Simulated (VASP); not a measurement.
# PbS (Fm-3m) in VASP: vibrations by perturbation theory with PBE

Aim: the vibrations by perturbation theory of PbS with PBE.

Everything below comes from runs of VASP 6.6.1. Logs are shortened: lines on timing, memory, paths and dates and some standing lists are left out, and cuts for length are marked.

### 1 The cell of the first run

The structure is cubic, space group Fm-3m (No. 225). Conventional cell: a = 5.947 Å, b = 5.947 Å, c = 5.947 Å, α = 90.00°, β = 90.00°, γ = 90.00°. Pb (site symmetry m-3m) has 6 S at 2.97 Å within 3.9 Å. S (site symmetry m-3m) has 6 Pb at 2.97 Å within 3.9 Å.

### 2 Vibrations by perturbation theory, PBE

Contents of INCAR:

```
ALGO = Normal
EDIFF = 1E-8
ENCUT = 500
GGA = PE
GGA_COMPAT = False
IBRION = 8
ISIF = 2
ISMEAR = 0
LASPH = True
LCHARG = False
LEPSILON = True
LREAL = False
LWAVE = False
NELM = 120
NSW = 1
PREC = Accurate
SIGMA = 0.01
```

Contents of KPOINTS:

```
k-points
0
Gamma
  10 10 10
```

Contents of POSCAR:

```
PbS
1.0
    0.0000000000      2.9737000000      2.9737000000
    2.9737000000      0.0000000000      2.9737000000
    2.9737000000      2.9737000000      0.0000000000
Pb S
1 1
Direct
    0.0000000000      0.0000000000      0.0000000000
    0.5000000000      0.5000000000      0.5000000000
```

Potentials or basis: VASP PAW PBE potentials, release 64 (Pb_d, S).

Run with:

```bash
cat potpaw_PBE.64/Pb_d/POTCAR potpaw_PBE.64/S/POTCAR > POTCAR
mpirun -np 1 vasp_std > vasp.out
```

OUTCAR:

```text
EDIFF = 1E-8
   ENCUT = 500
   GGA = PE
   IBRION = 8
   ISIF = 2
   ISMEAR = 0
   LASPH = True
   LEPSILON = True
   LREAL = False
   NELM = 120
   NSW = 1
   PREC = Accurate

 ion  position               nearest neighbor table
   1  0.000  0.000  0.000-   2 2.97   2 2.97   2 2.97   2 2.97   2 2.97   2 2.97
   2  0.500  0.500  0.500-   1 2.97   1 2.97   1 2.97   1 2.97   1 2.97   1 2.97

  LATTYP: Found a face centered cubic cell.
 ALAT       =     5.9474000000

  Lattice vectors:

 A1 = (   0.0000000000,   2.9737000000,   2.9737000000)
 A2 = (   2.9737000000,   0.0000000000,   2.9737000000)
 A3 = (   2.9737000000,   2.9737000000,   0.0000000000)

Analysis of symmetry for initial positions (statically):
=====================================================================
 Subroutine PRICEL returns:
 Original cell was already a primitive cell.

 Routine SETGRP: Setting up the symmetry group for a
 face centered cubic supercell.

 Subroutine GETGRP returns: Found 48 space group operations
 (whereof 48 operations were pure point group operations)
 out of a pool of 48 trial point group operations.

The static configuration has the point symmetry O_h .

Analysis of symmetry for dynamics (positions and initial velocities):
=====================================================================
 Subroutine PRICEL returns:
 Original cell was already a primitive cell.

 Routine SETGRP: Setting up the symmetry group for a
 face centered cubic supercell.

 Subroutine GETGRP returns: Found 48 space group operations
 (whereof 48 operations were pure point group operations)
 out of a pool of 48 trial point group operations.

The dynamic configuration has the point symmetry O_h .

 Subroutine INISYM returns: Found 48 space group operations
 (whereof 48 operations are pure point group operations),
 and found     1 'primitive' translations

----------------------------------------------------------------------------------------

                                     Primitive cell

  volume of cell :      52.5922

  direct lattice vectors                    reciprocal lattice vectors
     0.000000000  2.973700000  2.973700000    -0.168140700  0.168140700  0.168140700
     2.973700000  0.000000000  2.973700000     0.168140700 -0.168140700  0.168140700
     2.973700000  2.973700000  0.000000000     0.168140700  0.168140700 -0.168140700

  length of vectors
     4.205446870  4.205446870  4.205446870     0.291228235  0.291228235  0.291228235

  position of ions in fractional coordinates (direct lattice)
     0.000000000  0.000000000  0.000000000
     0.500000000  0.500000000  0.500000000

  ion indices of the primitive-cell ions
   primitive index   ion index
                 1           1
                 2           2

----------------------------------------------------------------------------------------

 KPOINTS: k-points

Automatic generation of k-mesh.
 Grid dimensions read from file:
 generate k-points for:   10   10   10

 Generating k-lattice:

  Cartesian coordinates                     Fractional coordinates (reciprocal lattice)
    -0.016814070  0.016814070  0.016814070     0.100000000  0.000000000  0.000000000
     0.016814070 -0.016814070  0.016814070     0.000000000  0.100000000  0.000000000
[... 556 lines left out ...]
  ---------------------------------------------------
  free energy    TOTEN  =        -2.72734941 eV

  energy without entropy =       -2.72734941

------------------------ aborting loop because EDIFF is reached ----------------------------------------

--------------------------------------- Ionic step        2  -------------------------------------------

------------------------ aborting loop because EDIFF is reached ----------------------------------------

--------------------------------------- Ionic step        3  -------------------------------------------

------------------------ aborting loop because EDIFF is reached ----------------------------------------

 PIEZOELECTRIC TENSOR FIELD DIRECTION 3  (e Angst)
 -----------------------------------------------------------------------------
     0.00191  0.00000  0.00000           (  0.00000  0.00000  0.00000)
     0.00000  0.00191  0.00000           (  0.00000  0.00000  0.00000)
     0.00000 -0.00000  0.00014           (  0.00000  0.00000  0.00002)

 PIEZOELECTRIC TENSOR FIELD DIRECTION 3  (C/m^2)
 -----------------------------------------------------------------------------
     0.00058  0.00000  0.00000
     0.00000  0.00058  0.00000
     0.00000 -0.00000  0.00004

--------------------------------------- Ionic step        4  -------------------------------------------

------------------------ aborting loop because EDIFF is reached ----------------------------------------

[... ionic steps 5 to 6 ...]

--------------------------------------- Ionic step        7  -------------------------------------------

 Free energy of the ion-electron system (eV)
  ---------------------------------------------------
  ---------------------------------------------------
  free energy    TOTEN  =        -0.10846931 eV

  energy without entropy =       -0.10846931

------------------------ aborting loop because EDIFF is reached ----------------------------------------

 INTERNAL STRAIN TENSOR  FOR ION    2  DIRECTION 1   (eV/Angst):
 -----------------------------------------------------------------------------
    -0.00514 -0.00000  0.00000
     0.00000  0.00686  0.00000
    -0.00000  0.00000  0.00686

 MACROSCOPIC STATIC DIELECTRIC TENSOR (including local field effects in DFT)
 ------------------------------------------------------
          18.649117    -0.000000     0.000000
           0.000000    18.649117    -0.000000
           0.000000     0.000000    18.649117
 ------------------------------------------------------

 PIEZOELECTRIC TENSOR (including local field effects)  for field in x, y, z        (e  Angst)
          XX          YY          ZZ          XY          YZ          ZX
  --------------------------------------------------------------------------------
  x     0.00000     0.00000     0.00000     0.00000     0.00000     0.00000
  y     0.00000     0.00000     0.00000     0.00000     0.00000     0.00000
  z     0.00000     0.00000     0.00000     0.00000     0.00000     0.00000

 PIEZOELECTRIC TENSOR (including local field effects)  for field in x, y, z        (C/m^2)
          XX          YY          ZZ          XY          YZ          ZX
  --------------------------------------------------------------------------------
  x     0.00000     0.00000     0.00000     0.00000     0.00000     0.00000
  y     0.00000     0.00000     0.00000     0.00000     0.00000     0.00000
  z     0.00000     0.00000     0.00000     0.00000     0.00000     0.00000

 BORN EFFECTIVE CHARGES (including local field effects) (in |e|, cummulative output)
 ---------------------------------------------------------------------------------
 ion    1
    1     4.23972     0.00000     0.00000
    2     0.00000     4.23972     0.00000
    3     0.00000     0.00000     4.23972
 ion    2
    1    -4.23972     0.00000     0.00000
    2     0.00000    -4.23972     0.00000
    3     0.00000     0.00000    -4.23972

 INTERNAL STRAIN TENSOR FOR ION    2 for displacements in x,y,z  (eV/Angst):
          X           Y           Z          XY          YZ          ZX
  --------------------------------------------------------------------------------
  x     0.00000     0.00000     0.00000     0.00000     0.00000     0.00000
  y     0.00000     0.00000     0.00000     0.00000     0.00000     0.00000
  z     0.00000     0.00000     0.00000     0.00000     0.00000     0.00000

 SECOND DERIVATIVES (NOT SYMMETRIZED)
 ------------------------------------
               1X          1Y          1Z          2X          2Y          2Z
  1X    -0.468605    0.000000    0.000000    0.468605    0.000000    0.000000
  1Y     0.000000   -0.468605    0.000000    0.000000    0.468605    0.000000
  1Z     0.000000    0.000000   -0.468605    0.000000    0.000000    0.468605
  2X     0.474990    0.000000    0.000000   -0.474990    0.000000    0.000000
  2Y     0.000000    0.474990    0.000000    0.000000   -0.474990    0.000000
  2Z     0.000000    0.000000    0.474990    0.000000    0.000000   -0.474990

 Eigenvectors and eigenvalues of the dynamical matrix
 ----------------------------------------------------

   1 f  =    2.042801 THz    12.835295 2PiTHz   68.140493 cm-1     8.448341 meV
             X         Y         Z           dx          dy          dz
      0.000000  0.000000  0.000000     0.363949   -0.000000   -0.000000
      2.973700  2.973700  2.973700    -0.931419    0.000000    0.000000
[... 21 lines left out ...]
   6 f/i=    0.004686 THz     0.029442 2PiTHz    0.156304 cm-1     0.019379 meV
             X         Y         Z           dx          dy          dz
      0.000000  0.000000  0.000000     0.105888    0.918144    0.115501
      2.973700  2.973700  2.973700     0.041375    0.358762    0.045132

--------------------------------------------------------------------------------------------------------

 MACROSCOPIC STATIC DIELECTRIC TENSOR IONIC CONTRIBUTION
 ------------------------------------------------------
         131.084672     0.000000     0.000000
           0.000000   131.084672     0.000000
           0.000000     0.000000   131.084672
 ------------------------------------------------------

 ELASTIC MODULI CONTR FROM IONIC RELAXATION (kBar)
 Direction    XX          YY          ZZ          XY          YZ          ZX
 --------------------------------------------------------------------------------
 XX           0.0000      0.0000      0.0000      0.0000      0.0000      0.0000
 YY           0.0000      0.0000      0.0000      0.0000      0.0000      0.0000
 ZZ           0.0000      0.0000      0.0000      0.0000      0.0000      0.0000
 XY           0.0000      0.0000      0.0000      0.0000      0.0000      0.0000
 YZ           0.0000      0.0000      0.0000      0.0000      0.0000      0.0000
 ZX           0.0000      0.0000      0.0000      0.0000      0.0000      0.0000
 --------------------------------------------------------------------------------

 PIEZOELECTRIC TENSOR IONIC CONTR  for field in x, y, z        (C/m^2)
          XX          YY          ZZ          XY          YZ          ZX
  --------------------------------------------------------------------------------
  x     0.00000     0.00000     0.00000     0.00000     0.00000     0.00000
  y     0.00000     0.00000     0.00000     0.00000     0.00000     0.00000
  z     0.00000     0.00000     0.00000     0.00000     0.00000     0.00000
```

It took 11 min on 1 thread of Intel Xeon (Emerald Rapids), shared host; peak memory 0.36 GiB.

Results:

```
Electronic dielectric tensor (diagonal)                 : 18.65
Born charges (mean of the diagonal)                     : Pb +4.24; S -4.24 e
Highest phonon frequency at Γ, LO-TO splitting left out : 68 cm⁻¹
```

Phonon frequencies in cm⁻¹ (negative: imaginary):
```
              q point     frequencies
(0.000, 0.000, 0.000)  0 0 0 68 68 68
```

Electronic dielectric tensor:
```
18.65  0.00  0.00
 0.00 18.65  0.00
 0.00  0.00 18.65
```

Born effective charge tensors (e):
atom 1, Pb
```
4.24 0.00 0.00
0.00 4.24 0.00
0.00 0.00 4.24
```
atom 2, S
```
-4.24  0.00  0.00
 0.00 -4.24  0.00
 0.00  0.00 -4.24
```

Caveat: the cell stands under pressure or tension, which shifts response properties; spin-orbit coupling is left out, which moves the levels of the heavy elements.
